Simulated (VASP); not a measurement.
# Si2W in VASP: notebook

Si2W is run at these levels: PBE; tasks: single point.

All numbers are computed with VASP 6.6.1; they aren't measurements. Logs are shortened: lines on timing, memory, paths and dates and some standing lists are left out, and cuts for length are marked.

## 1. The cell of the first run

It takes space group P6_222 (No. 180, hexagonal). The conventional cell has a = 4.614 Å, b = 4.614 Å, c = 6.646 Å, α = 90.00°, β = 90.00°, γ = 120.00°. Within 3.4 Å of Si (site symmetry 2) lie 9 Si at 2.57 to 3.23 Å and 5 W at 2.59 to 2.69 Å. Within 3.4 Å of W (site symmetry 222) lie 10 Si at 2.59 to 2.69 Å and 4 W at 3.20 Å.

## 2. Single point, PBE

Input file INCAR:

```
SYSTEM = Si2W
PREC = Accurate
ENCUT = 520
EDIFF = 1E-6
ISMEAR = 0
SIGMA = 0.2
LREAL = .FALSE.
LASPH = .TRUE.
NELM = 100
ALGO = Normal
ISIF = 2
LWAVE = .FALSE.
LCHARG = .FALSE.
GGA = PE
NBANDS = 43
```

Input file KPOINTS:

```
Automatic mesh
0
G
  6 6 4
  0 0 0
```

Input file POSCAR:

```
Si2W
1.0
    4.6139992413      0.0000000029      0.0000000000
   -2.3069996232      3.9958405546      0.0000000000
    0.0000000000      0.0000000000      6.6463548496
Si W
6 3
Direct
    0.8363400872      0.6726801743      0.5000000000
    0.1636599128      0.8363400872      0.8333333333
    0.6726801743      0.8363400872      0.1666666667
    0.1636599128      0.3273198257      0.5000000000
    0.8363400872      0.1636599128      0.8333333333
    0.3273198257      0.1636599128      0.1666666667
    0.0000000000      0.5000000000      0.1666666667
    0.5000000000      0.5000000000      0.8333333333
    0.5000000000      0.0000000000      0.5000000000
```

Potentials or basis: VASP PAW PBE potentials, release 64 (Si, W_sv).

Command:

```console
cat potpaw_PBE.64/Si/POTCAR potpaw_PBE.64/W_sv/POTCAR > POTCAR
mpirun -np 1 vasp_std > vasp.out
```

OUTCAR:

```text
SYSTEM = Si2W
   PREC = Accurate
   ENCUT = 520
   EDIFF = 1E-6
   ISMEAR = 0
   LREAL = .FALSE.
   LASPH = .TRUE.
   NELM = 100
   ISIF = 2
   GGA = PE

 ion  position               nearest neighbor table
   1  0.836  0.673  0.500-   2 2.57   3 2.57   7 2.59   8 2.59   4 2.62   9 2.65   9 2.65   9 2.69
                             4 2.69   4 2.69
   2  0.164  0.836  0.833-   1 2.57   6 2.57   9 2.59   7 2.59   5 2.62   8 2.65   8 2.65   8 2.69
                             5 2.69   5 2.69
   3  0.673  0.836  0.167-   1 2.57   5 2.57   9 2.59   8 2.59   6 2.62   7 2.65   7 2.65   7 2.69
                             6 2.69   6 2.69
   4  0.164  0.327  0.500-   5 2.57   6 2.57   7 2.59   8 2.59   1 2.62   9 2.65   9 2.65   9 2.69
                             1 2.69   1 2.69
   5  0.836  0.164  0.833-   4 2.57   3 2.57   9 2.59   7 2.59   2 2.62   8 2.65   8 2.65   8 2.69
                             2 2.69   2 2.69
   6  0.327  0.164  0.167-   4 2.57   2 2.57   9 2.59   8 2.59   3 2.62   7 2.65   7 2.65   7 2.69
                             3 2.69   3 2.69
   7  0.000  0.500  0.167-   1 2.59   4 2.59   2 2.59   5 2.59   6 2.65   3 2.65   6 2.65   3 2.65
                             3 2.69   6 2.69   9 3.20   9 3.20   8 3.20   8 3.20
   8  0.500  0.500  0.833-   1 2.59   4 2.59   3 2.59   6 2.59   2 2.65   5 2.65   2 2.65   5 2.65
                             5 2.69   2 2.69   9 3.20   9 3.20   7 3.20   7 3.20
   9  0.500  0.000  0.500-   3 2.59   6 2.59   5 2.59   2 2.59   4 2.65   1 2.65   4 2.65   1 2.65
                             4 2.69   1 2.69   7 3.20   7 3.20   8 3.20   8 3.20

  LATTYP: Found a hexagonal cell.
 ALAT       =     4.6139992413
 C/A-ratio  =     1.4404759303

  Lattice vectors:

 A1 = (   4.6139992413,   0.0000000029,   0.0000000000)
 A2 = (  -2.3069996232,   3.9958405546,   0.0000000000)
 A3 = (   0.0000000000,   0.0000000000,   6.6463548496)

Analysis of symmetry for initial positions (statically):
=====================================================================
 Subroutine PRICEL returns:
 Original cell was already a primitive cell.

 Routine SETGRP: Setting up the symmetry group for a
 hexagonal supercell.

 Subroutine GETGRP returns: Found 12 space group operations
 (whereof  4 operations were pure point group operations)
 out of a pool of 24 trial point group operations.

The static configuration has the point symmetry D_2 .
 The point group associated with its full space group is D_6 .

Analysis of symmetry for dynamics (positions and initial velocities):
=====================================================================
 Subroutine PRICEL returns:
 Original cell was already a primitive cell.

 Routine SETGRP: Setting up the symmetry group for a
 hexagonal supercell.

 Subroutine GETGRP returns: Found 12 space group operations
 (whereof  4 operations were pure point group operations)
 out of a pool of 24 trial point group operations.

The dynamic configuration has the point symmetry D_2 .
 The point group associated with its full space group is D_6 .

 Subroutine INISYM returns: Found 12 space group operations
 (whereof  4 operations are pure point group operations),
 and found     1 'primitive' translations

----------------------------------------------------------------------------------------

                                     Primitive cell

  volume of cell :     122.5376

  direct lattice vectors                    reciprocal lattice vectors
     4.613999241  0.000000003  0.000000000     0.216731722  0.125130118  0.000000000
    -2.306999623  3.995840555  0.000000000    -0.000000000  0.250260236  0.000000000
     0.000000000  0.000000000  6.646354850     0.000000000  0.000000000  0.150458413

  length of vectors
     4.613999241  4.613999241  6.646354850     0.250260236  0.250260236  0.150458413

  position of ions in fractional coordinates (direct lattice)
     0.836340087  0.672680174  0.500000000
     0.163659913  0.836340087  0.833333333
     0.672680174  0.836340087  0.166666667
     0.163659913  0.327319826  0.500000000
     0.836340087  0.163659913  0.833333333
     0.327319826  0.163659913  0.166666667
     1.000000000  0.500000000  0.166666667
     0.500000000  0.500000000  0.833333333
     0.500000000  0.000000000  0.500000000

  ion indices of the primitive-cell ions
   primitive index   ion index
                 1           1
                 2           2
                 3           3
                 4           4
                 5           5
                 6           6
                 7           7
                 8           8
                 9           9

----------------------------------------------------------------------------------------

 KPOINTS: Automatic mesh

Automatic generation of k-mesh.
 Grid dimensions read from file:
 generate k-points for:    6    6    4

 Generating k-lattice:

  Cartesian coordinates                     Fractional coordinates (reciprocal lattice)
     0.036121954  0.020855020  0.000000000     0.166666667 -0.000000000  0.000000000
    -0.000000000  0.041710039  0.000000000     0.000000000  0.166666667  0.000000000
     0.000000000  0.000000000  0.037614603     0.000000000  0.000000000  0.250000000

  Length of vectors
     0.041710039  0.041710039  0.037614603

  Shift w.r.t. Gamma in fractional coordinates (k-lattice)
     0.000000000  0.000000000  0.000000000

 Subroutine IBZKPT returns following result:
 ===========================================

 Found     21 irreducible k-points:

 Following reciprocal coordinates:
            Coordinates               Weight
  0.000000  0.000000  0.000000      1.000000
  0.166667  0.000000  0.000000      6.000000
  0.333333  0.000000  0.000000      6.000000
  0.500000  0.000000  0.000000      3.000000
  0.166667  0.166667  0.000000      6.000000
  0.333333  0.166667  0.000000     12.000000
[... 13 lines left out ...]
  0.333333  0.166667  0.500000     12.000000
  0.333333  0.333333  0.500000      2.000000
   k-points           NKPTS =     21   k-points in BZ     NKDIM =     21   number of bands    NBANDS=     43
   number of dos      NEDOS =    301   number of ions     NIONS =      9
   total plane-waves  NPLWV =  64800
   dimension x,y,z NGX =    36 NGY =   36 NGZ =   50
   dimension x,y,z NGXF=    72 NGYF=   72 NGZF=  100
   ions per type =               6   3
   NGX,Y,Z   is equivalent  to a cutoff of  12.97, 12.97, 12.51 a.u.
   NGXF,Y,Z  is equivalent  to a cutoff of  25.94, 25.94, 25.01 a.u.
 SYSTEM =  Si2W
   PREC   = accura    normal or accurate (medium, high low for compatibility)
   ISTART =      0    job   : 0-new  1-cont  2-samecut
   ICHARG =      2    charge: 1-file 2-atom 10-const
   ISPIN  =      1    spin polarized calculation?
   LNONCOLLINEAR =      F non collinear calculations
   LSORBIT =      F    spin-orbit coupling
   LASPH  =      T    aspherical Exc in radial PAW
   ENCUT  =  520.0 eV  38.22 Ry    6.18 a.u.   8.58  8.58 12.36*2*pi/ulx,y,z
   NELM   =    100;   NELMIN=  2; NELMDL= -5     # of ELM steps
   EDIFF  = 0.1E-05   stopping-criterion for ELM
   LREAL  =      F    real-space projection
   EDIFFG = 0.1E-04   stopping-criterion for IOM
   NSW    =      0    number of steps for IOM
   IBRION =     -1    ionic relax: 0-MD 1-quasi-New 2-CG
   NFREE  =      0    steps in history (QN), initial steepest desc. (CG)
   ISIF   =      2    stress and relaxation
   ISYM   =      2    0-nonsym 1-usesym 2-fastsym
   POTIM  = 0.5000    time-step for ionic-motion
   TEBEG  =    0.0;   TEEND  =   0.0 temperature during run
   PSTRESS=    0.0 pullay stress
   NELECT =      66.0000    total number of electrons
   NUPDOWN=      -1.0000    fix difference up-down
   EMIN   =  10.00;   EMAX   =-10.00  energy-range for DOS
   EFERMI =   0.00;   METHOD = LEGACY
   ISMEAR =     0;   SIGMA  =   0.20  broadening in eV -4-tet -1-fermi 0-gaus
   EFERMI_NEDOS =   21; number of points for ismear=-14 and -15
   IALGO  =     38    algorithm
   IMIX   =      4    mixing-type and parameters
     AMIX     =   0.40;   BMIX     =  1.00
     AMIX_MAG =   1.60;   BMIX_MAG =  1.00
  volume/ion in A,a.u.               =      13.62        91.88
  Fermi-wavevector in a.u.,A,eV,Ry     =   1.331986  2.517089 24.139285  1.774187
  Thomas-Fermi vector in A             =   2.460956
   LORBIT       =      0    0 simple, 1 ext, 2 COOP (PROOUT), +10 PAW based schemes
   GGA     = PE    functional components
   LHFCALC =     F    Hartree Fock is set to
   AEXX    =    0.0000 exact exchange contribution
   IVDW    =     0    specifies the selected vdW correction
   LEPSILON=     F    determine dielectric tensor
   LRPA    =     F    only Hartree local field effects (RPA)
 non-spin polarized calculation
 Gauss-broadening in eV      SIGMA  =   0.20
  energy-cutoff  :      520.00
  volume of cell :      122.54
 maximum number of plane-waves:      3324
 NGX is ok and might be reduce to    36

 number of electron      66.0000007 magnetization

 Free energy of the ion-electron system (eV)
  ---------------------------------------------------
  ext. energy  EPLUGINS =         0.00000000
  ---------------------------------------------------
  free energy    TOTEN  =       -73.83357774 eV

  energy without entropy =      -73.82447437  energy(sigma->0) =      -73.82902606

 E-fermi :  12.3910     XC(G=0): -12.4789

 val. band max:       12.0772733460   @ k =   0.3333   0.1667   0.5000
 cond. band min:      12.4125527614   @ k =   0.5000   0.0000   0.5000
 fundamental gap:      0.3352794154
 Fermi energy:        12.3909844826

 k-point     1 :       0.0000    0.0000    0.0000
  band No.  band energies     occupation
      1     -61.9461      2.00000
      2     -61.9342      2.00000
      3     -61.9342      2.00000
      4     -26.3122      2.00000
      5     -26.3076      2.00000
      6     -26.3076      2.00000
[... 35 lines left out ...]
     42      15.2647      0.00000
     43      15.7229      0.00000
[... 879 lines left out ...]
      3     -61.9361      2.00000
      4     -26.3440      2.00000
      5     -26.3297      2.00000
      6     -26.3297      2.00000
[... 35 lines left out ...]
     42      15.5654      0.00000
     43      15.7394      0.00000

------------------------ aborting loop because EDIFF is reached ----------------------------------------

  FORCE on cell =-STRESS in cart. coord.  units (eV):
  Direction    XX          YY          ZZ          XY          YZ          ZX
  --------------------------------------------------------------------------------------
  -------------------------------------------------------------------------------------
  Total        0.1038249      0.1038249      0.0396491     -0.0000000     -0.0000000      0.0000000
  in kB        1.3575090      1.3575090      0.5184119     -0.0000000     -0.0000000      0.0000000
  external PRESSURE =       1.0778099 kB  Pullay stress =       0.0000000 kB

 VOLUME and BASIS-vectors are now :
 -----------------------------------------------------------------------------
  energy-cutoff  :      520.00
  volume of cell :      122.54
      direct lattice vectors                 reciprocal lattice vectors
     4.613999241  0.000000003  0.000000000     0.216731722  0.125130118  0.000000000
    -2.306999623  3.995840555  0.000000000    -0.000000000  0.250260236  0.000000000
     0.000000000  0.000000000  6.646354850     0.000000000  0.000000000  0.150458413

 POSITION                                       TOTAL-FORCE (eV/Angst)
 -----------------------------------------------------------------------------------
      2.30700      2.68792      3.32318        -0.000000      0.009269     -0.000000
     -1.17431      3.34188      5.53863        -0.008027      0.004635      0.000000
      1.17431      3.34188      1.10773         0.008027      0.004635     -0.000000
     -0.00000      1.30792      3.32318         0.000000     -0.009269     -0.000000
      3.48131      0.65396      5.53863         0.008027     -0.004635      0.000000
      1.13269      0.65396      1.10773        -0.008027     -0.004635     -0.000000
     -1.15350      1.99792      1.10773        -0.000000      0.000000      0.000000
      1.15350      1.99792      5.53863        -0.000000      0.000000     -0.000000
      2.30700      0.00000      3.32318        -0.000000      0.000000     -0.000000
 -----------------------------------------------------------------------------------
    total drift:                               -0.000000     -0.000000      0.000000

  FREE ENERGIE OF THE ION-ELECTRON SYSTEM (eV)
  ---------------------------------------------------
  free  energy   TOTEN  =       -73.8335777415 eV

  energy  without entropy=      -73.8244743707  energy(sigma->0) =      -73.82902606
```

Wall time 64 s (1 thread of Intel Xeon 6975P-C (Granite Rapids), shared host); peak memory 0.28 GiB.

What came out:

* Free energy: -73.8336 eV
* Pressure: 0.1 GPa
* Largest force: 0.009 eV/Å
* Band gap on the k mesh: 0.01 eV (least direct gap 0.64 eV)

Forces on the atoms (eV/Å):
```
Si   0.000  0.009  0.000
Si  -0.008  0.005  0.000
Si   0.008  0.005  0.000
Si   0.000 -0.009  0.000
Si   0.008 -0.005  0.000
Si  -0.008 -0.005  0.000
W    0.000  0.000  0.000
W    0.000  0.000  0.000
W    0.000  0.000  0.000
```

Stress tensor (GPa, compression positive):
```
0.14 0.00 0.00
0.00 0.14 0.00
0.00 0.00 0.05
```

Levels at points of the mesh, in eV from the valence-band top:
```
           k point  band 31  band 32  band 33  band 34  band 35  band 36
(0.00, 0.00, 0.00)    -3.05    -2.61    -0.95     2.20     2.20     2.26
(0.50, 0.00, 0.00)    -1.66    -1.19    -0.66     0.01     0.79     0.88
(0.00, 0.00, 0.50)    -2.63    -0.74    -0.74     1.75     1.99     1.99
(0.50, 0.00, 0.50)    -2.10    -1.28     0.00     0.64     1.03     1.23
```

Caveat: spin-orbit coupling is left out, which moves the levels of the heavy elements. A k mesh can miss the band edges.

[end of part 1 of 2]

The gap in the log of VASP goes by the Fermi energy; the results here count the filled bands.